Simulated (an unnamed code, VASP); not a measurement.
**Na3Rh: VASP beside the unnamed code**

```
CELL_PARAMETERS angstrom
4.71113 0.00000 0.00000
-2.35557 4.07996 0.00000
0.00000 0.00000 5.93997
ATOMIC_POSITIONS crystal
Na 0.16004 0.83996 0.45646
Na 0.16004 0.32009 0.45646
Na 0.67991 0.83996 0.45646
Rh 0.33333 0.66667 0.92508
```

Alike in both runs: task relaxation of cell and atoms; functional PBE; k mesh 6 × 6 × 4; occupations gaussian, width 0.1 eV; no spin polarisation.

```csv
,VASP,unnamed code
version,VASP 6.6.1,unnamed code
potentials or method,"VASP PAW PBE potentials, release 64 (Na_pv, Rh_pv), cutoff 600 eV","scalar-relativistic, plane waves, PAW"
valence electrons in the cell,36,44
```

```csv
,VASP,unnamed code,unnamed code less VASP
"gap on the k mesh at the Fermi level, each at its own relaxed structure (eV)",none,none,-
relaxed volume (Å³/atom),34.25,37.32,+3.071
relaxed length of the cell vector where the two differ most in proportion (Å),7.435,7.852,+0.4170
```

A gap of «none» marks a metal or a gap that the smearing closes. One of these differences is far larger than is usual between the two programs; its cause wasn't traced. VASP's potentials hold 36 valence electrons a cell and the unnamed code's 44, so a difference there can come from the potentials and not from the codes.

Noted on VASP's run: the volume moved by over 15 %.

Cost of the runs:

- unnamed code: 162 s of wall time on 1 thread of an Intel Xeon at 2.7 GHz, started by `dft run input.yaml --threads 1 --pin off --max-ram 2560MiB --backend cpu --events-out ev --progress --plain --runs-dir out`.

Each run was timed once on a host shared with other jobs, which can slow it. The unnamed code's time covers its whole relaxation, of 26 steps. The unnamed code was a development build.
